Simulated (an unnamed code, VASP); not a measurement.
# Two plane-wave programs on MoS4

```xyz
5
Lattice="3.1415 0.0000 0.0000 -1.5708 2.7206 0.0000 0.0000 0.0000 46.5584" Properties=species:S:1:pos:R:3 pbc="T T T"
S     0.0000    1.8137    7.5000
S     0.0000    1.8137   21.7211
S     0.0000    1.8137   24.8373
S     0.0000    1.8137   39.0584
Mo    0.0000    0.0000   23.2792
```

Alike in both runs: task single point; functional PBEsol; k mesh 9 × 9 × 1; occupations gaussian, width 0.05 eV; no spin polarisation.

|  | VASP | unnamed code |
| --- | --- | --- |
| version | VASP 6.6.1 | unnamed code |
| potentials or method | VASP PAW PBE potentials, release 64 (S, Mo_sv) | scalar-relativistic, plane waves, PAW |
| plane-wave cutoff (eV) | 520 | 420 |
| valence electrons in the cell | 38 | 38 |

VASP gave:

* gap on the k mesh at the Fermi level (eV): none
* rms of the force components (eV/Å): 0.003
* work function, face that differs most (eV): 7.02

Question: Estimate the unnamed code's values.

Answer: gap on the k mesh at the Fermi level (eV): none; rms of the force components (eV/Å): 0.003; work function, face that differs most (eV): 7.01.

VASP's potentials were made for PBE, not for PBEsol. A gap of «none» marks a metal or a gap that the smearing closes. The functional is the same, so the differences come from potentials, cutoffs and numerics. The unnamed code's warnings: xc potential rough in thin density.

Cost of the runs:

- unnamed code: 17 s of wall time on 1 thread of an Intel Xeon Platinum 8259CL (Skylake/Cascade Lake), started by `dft run input.yaml --threads 1 --pin off --max-ram 2560MiB --backend cpu --events-out ev --progress --plain --runs-dir out`.

Each time is that of a single run on a shared host, so it is rough. A time includes anything else that the run computed. The unnamed code was a development build. These times show the scale of the cost.
